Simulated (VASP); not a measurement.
# Al10Ga6As7 (an interface model) in VASP: single point with PBEsol

Aim: the single point of Al10Ga6As7 (an interface model) with PBEsol.

Everything below comes from runs of VASP 6.6.1. Logs are shortened: lines on timing, memory, paths and dates and some standing lists are left out, and cuts for length are marked.

## Step 1: The cell of the first run

The cell holds layers of an interface, 23 atoms: a = 3.997 Å, b = 3.997 Å, c = 29.252 Å, α = 90.00°, β = 90.00°, γ = 90.00°.

## Step 2: Single point, PBEsol

Contents of INCAR:

```
SYSTEM = Al10Ga6As7
PREC     = Accurate       ! precision mode
ENCUT    = 400            ! plane-wave cutoff, eV
EDIFF    = 1E-6           ! SCF threshold, eV
ISMEAR   = 0              ! smearing method
SIGMA    = 0.1            ! smearing width, eV
LREAL    = .False.        ! projectors in reciprocal space
LASPH    = .True.         ! aspherical terms in the spheres
NELM     = 120            ! most SCF steps
ALGO     = Normal         ! electronic algorithm
ISIF     = 2              ! what is computed and relaxed
LWAVE    = .False.        ! write WAVECAR
LCHARG   = .False.        ! write CHGCAR
GGA      = PS             ! functional
NBANDS   = 88             ! bands
GGA_COMPAT= .False.
```

Contents of KPOINTS:

```
Automatic mesh
0
Gamma
  8 8 1
  0 0 0
```

Contents of POSCAR:

```
Al10Ga6As7
1.0
    3.9972746340      0.0000000000      0.0000000000
    0.0000000000      3.9972746340      0.0000000000
    0.0000000000      0.0000000000     29.2519743018
As Ga Al
7 6 10
Direct
    0.0000000000      0.0000000000     -0.0016824553
    0.5000000000      0.5000000000      0.1002191788
    0.0000000000      0.0000000000      0.1972710217
    0.5000000000      0.5000000000      0.2941225932
    0.0000000000      0.0000000000      0.3909741647
    0.5000000000      0.5000000000      0.4880260075
    0.0000000000      0.0000000000      0.5899276417
    0.5000000000      0.0000000000      0.0515548805
    0.0000000000      0.5000000000      0.1488804972
    0.5000000000      0.0000000000      0.2457145295
    0.0000000000      0.5000000000      0.3425306568
    0.5000000000      0.0000000000      0.4393646892
    0.0000000000      0.5000000000      0.5366903059
    0.5000000000      0.0000000000      0.6479849859
    0.0000000000      0.5000000000      0.6585934997
    0.0000000000      0.0000000000      0.7245906944
    0.5000000000      0.5000000000      0.7228579343
    0.5000000000      0.0000000000      0.7933383929
    0.0000000000      0.5000000000      0.7949067935
    0.0000000000      0.0000000000      0.8636544920
    0.5000000000      0.5000000000      0.8653872521
    0.5000000000      0.0000000000      0.9296516867
    0.0000000000      0.5000000000      0.9402602004
```

Potentials or basis: VASP PAW PBE potentials, release 64 (As, Ga_d, Al).

The run is started by

```sh
$ cat potpaw_PBE.64/As/POTCAR potpaw_PBE.64/Ga_d/POTCAR potpaw_PBE.64/Al/POTCAR > POTCAR
$ mpirun -np 1 vasp_std > vasp.out
```

OUTCAR:

```text
SYSTEM = Al10Ga6As7
   PREC = Accurate
   ENCUT = 400
   EDIFF = 1E-6
   ISMEAR = 0
   LREAL = .False.
   LASPH = .True.
   NELM = 120
   ISIF = 2
   GGA = PS

 ion  position               nearest neighbor table
   1  0.000  0.000  0.998-   8 2.53   8 2.53  23 2.62  23 2.62  22 2.83  22 2.83
   2  0.500  0.500  0.100-   9 2.45   9 2.45   8 2.45   8 2.45
   3  0.000  0.000  0.197-   9 2.45   9 2.45  10 2.45  10 2.45
   4  0.500  0.500  0.294-  11 2.45  11 2.45  10 2.45  10 2.45
   5  0.000  0.000  0.391-  12 2.45  12 2.45  11 2.45  11 2.45
   6  0.500  0.500  0.488-  12 2.45  12 2.45  13 2.45  13 2.45
   7  0.000  0.000  0.590-  13 2.53  13 2.53  14 2.62  14 2.62  15 2.83  15 2.83
   8  0.500  0.000  0.052-   2 2.45   2 2.45   1 2.53   1 2.53
   9  0.000  0.500  0.149-   3 2.45   3 2.45   2 2.45   2 2.45
  10  0.500  0.000  0.246-   4 2.45   4 2.45   3 2.45   3 2.45
  11  0.000  0.500  0.343-   4 2.45   4 2.45   5 2.45   5 2.45
  12  0.500  0.000  0.439-   5 2.45   5 2.45   6 2.45   6 2.45
  13  0.000  0.500  0.537-   6 2.45   6 2.45   7 2.53   7 2.53
  14  0.500  0.000  0.648-   7 2.62   7 2.62  15 2.84  15 2.84  15 2.84  15 2.84  17 2.97  17 2.97
                            16 3.00  16 3.00
  15  0.000  0.500  0.659-  17 2.74  17 2.74  16 2.78  16 2.78   7 2.83   7 2.83  14 2.84  14 2.84
                            14 2.84  14 2.84
  16  0.000  0.000  0.725-  15 2.78  15 2.78  17 2.83  17 2.83  17 2.83  17 2.83  18 2.84  18 2.84
                            19 2.87  19 2.87  14 3.00  14 3.00
  17  0.500  0.500  0.723-  15 2.74  15 2.74  16 2.83  16 2.83  16 2.83  16 2.83  18 2.87  18 2.87
                            19 2.90  19 2.90  14 2.97  14 2.97
  18  0.500  0.000  0.793-  19 2.83  19 2.83  19 2.83  19 2.83  16 2.84  16 2.84  20 2.87  20 2.87
                            17 2.87  17 2.87  21 2.90  21 2.90
  19  0.000  0.500  0.795-  18 2.83  18 2.83  18 2.83  18 2.83  20 2.84  20 2.84  16 2.87  16 2.87
                            21 2.87  21 2.87  17 2.90  17 2.90
  20  0.000  0.000  0.864-  22 2.78  22 2.78  21 2.83  21 2.83  21 2.83  21 2.83  19 2.84  19 2.84
                            18 2.87  18 2.87  23 3.00  23 3.00
  21  0.500  0.500  0.865-  22 2.74  22 2.74  20 2.83  20 2.83  20 2.83  20 2.83  19 2.87  19 2.87
                            18 2.90  18 2.90  23 2.97  23 2.97
  22  0.500  0.000  0.930-  21 2.74  21 2.74  20 2.78  20 2.78   1 2.83   1 2.83  23 2.84  23 2.84
                            23 2.84  23 2.84
  23  0.000  0.500  0.940-   1 2.62   1 2.62  22 2.84  22 2.84  22 2.84  22 2.84  21 2.97  21 2.97
                            20 3.00  20 3.00

  LATTYP: Found a simple tetragonal cell.
 ALAT       =     3.9972746340
 C/A-ratio  =     7.3179796187

  Lattice vectors:

 A1 = (   3.9972746340,   0.0000000000,   0.0000000000)
 A2 = (   0.0000000000,   3.9972746340,   0.0000000000)
 A3 = (   0.0000000000,   0.0000000000,  29.2519743018)

Analysis of symmetry for initial positions (statically):
=====================================================================
 Subroutine PRICEL returns:
 Original cell was already a primitive cell.

 Routine SETGRP: Setting up the symmetry group for a
[... 171 lines left out ...]
   IALGO  =     38    algorithm
   IMIX   =      4    mixing-type and parameters
     AMIX     =   0.40;   BMIX     =  1.00
     AMIX_MAG =   1.60;   BMIX_MAG =  1.00
  volume/ion in A,a.u.               =      20.32       137.14
  Fermi-wavevector in a.u.,A,eV,Ry     =   1.103128  2.084609 16.556803  1.216891
  Thomas-Fermi vector in A             =   2.239581
   LORBIT       =      0    0 simple, 1 ext, 2 COOP (PROOUT), +10 PAW based schemes
   GGA     = PS    functional components
   LHFCALC =     F    Hartree Fock is set to
   AEXX    =    0.0000 exact exchange contribution
   IVDW    =     0    specifies the selected vdW correction
   LEPSILON=     F    determine dielectric tensor
   LRPA    =     F    only Hartree local field effects (RPA)
 non-spin polarized calculation
 Gauss-broadening in eV      SIGMA  =   0.10
  energy-cutoff  :      400.00
  volume of cell :      467.39
 maximum number of plane-waves:      8547
 NGX is ok and might be reduce to    28
   NGX = 13   NGY = 13   NGZ = 95

 number of electron     143.0000065 magnetization

 Free energy of the ion-electron system (eV)
  ---------------------------------------------------
  ext. energy  EPLUGINS =         0.00000000
  ---------------------------------------------------
  free energy    TOTEN  =       -99.61706330 eV

  energy without entropy =      -99.60120358  energy(sigma->0) =      -99.60913344

 E-fermi :   5.4203     XC(G=0):  -9.8647

 val. band max:        5.4074893563   @ k =   0.3750   0.3750   0.0000
 cond. band min:       5.4956507227   @ k =   0.5000   0.0000   0.0000
 fundamental gap:      0.0881613665
 Fermi energy:         5.4203283312

 k-point     1 :       0.0000    0.0000    0.0000
  band No.  band energies     occupation
      1      -9.8732      2.00000
      2      -9.8544      2.00000
      3      -9.8237      2.00000
      4      -9.7889      2.00000
      5      -9.7640      2.00000
      6      -9.7640      2.00000
[... 1279 lines left out ...]
     82       6.8711      0.00000
     83       7.4644      0.00000
 [bands above 83 left out]

------------------------ aborting loop because EDIFF is reached ----------------------------------------

  FORCE on cell =-STRESS in cart. coord.  units (eV):
  Direction    XX          YY          ZZ          XY          YZ          ZX
  --------------------------------------------------------------------------------------
  -------------------------------------------------------------------------------------
  Total       -2.9835585     -2.9835585      0.0632641      0.0000000      0.0000000      0.0000000
  in kB      -10.2273231    -10.2273231      0.2168625      0.0000000      0.0000000      0.0000000
  external PRESSURE =      -6.7459279 kB  Pullay stress =       0.0000000 kB

 VOLUME and BASIS-vectors are now :
 -----------------------------------------------------------------------------
  energy-cutoff  :      400.00
  volume of cell :      467.39
      direct lattice vectors                 reciprocal lattice vectors
     3.997274634  0.000000000  0.000000000     0.250170452  0.000000000  0.000000000
     0.000000000  3.997274634  0.000000000     0.000000000  0.250170452  0.000000000
     0.000000000  0.000000000 29.251974302     0.000000000  0.000000000  0.034185727

 POSITION                                       TOTAL-FORCE (eV/Angst)
 -----------------------------------------------------------------------------------
      0.00000      0.00000     29.20276         0.000000      0.000000      0.012415
      1.99864      1.99864      2.93161         0.000000      0.000000      0.000520
      0.00000      0.00000      5.77057         0.000000      0.000000     -0.000360
      1.99864      1.99864      8.60367         0.000000      0.000000     -0.000000
      0.00000      0.00000     11.43677         0.000000      0.000000      0.000360
      1.99864      1.99864     14.27572         0.000000      0.000000     -0.000520
[... 15 lines left out ...]
      1.99864      0.00000     27.19415         0.000000      0.000000      0.010827
      0.00000      1.99864     27.50447         0.000000      0.000000      0.002683
 -----------------------------------------------------------------------------------
    total drift:                                0.000000      0.000000     -0.000034

  FREE ENERGIE OF THE ION-ELECTRON SYSTEM (eV)
  ---------------------------------------------------
  free  energy   TOTEN  =       -99.6170633026 eV

  energy  without entropy=      -99.6012035826  energy(sigma->0) =      -99.60913344
```

It took 15 min on 1 thread of Oxide Virtual Turin-like, shared host; peak memory 0.54 GiB.

Results:

```
Free energy            : -99.6171 eV
Pressure               : -0.7 GPa
Largest force          : 0.016 eV/Å
Band gap on the k mesh : zero (an odd number of electrons rules out a gap without spin polarisation)
```

Forces in eV/Å, atoms in the order of the input:
```
As   0.000  0.000  0.012
As   0.000  0.000  0.001
As   0.000  0.000  0.000
As   0.000  0.000  0.000
As   0.000  0.000  0.000
As   0.000  0.000 -0.001
As   0.000  0.000 -0.012
Ga   0.000  0.000 -0.010
Ga   0.000  0.000 -0.001
Ga   0.000  0.000  0.000
Ga   0.000  0.000  0.000
Ga   0.000  0.000  0.001
Ga   0.000  0.000  0.010
Al   0.000  0.000 -0.003
Al   0.000  0.000 -0.011
Al   0.000  0.000  0.016
Al   0.000  0.000  0.007
Al   0.000  0.000  0.001
Al   0.000  0.000 -0.001
Al   0.000  0.000 -0.016
Al   0.000  0.000 -0.007
Al   0.000  0.000  0.011
Al   0.000  0.000  0.003
```

Caveat: the PAW data sets were made with another functional, which shifts forces and pressure a little.

The gap in the log of VASP goes by the Fermi energy; the results here count the filled bands.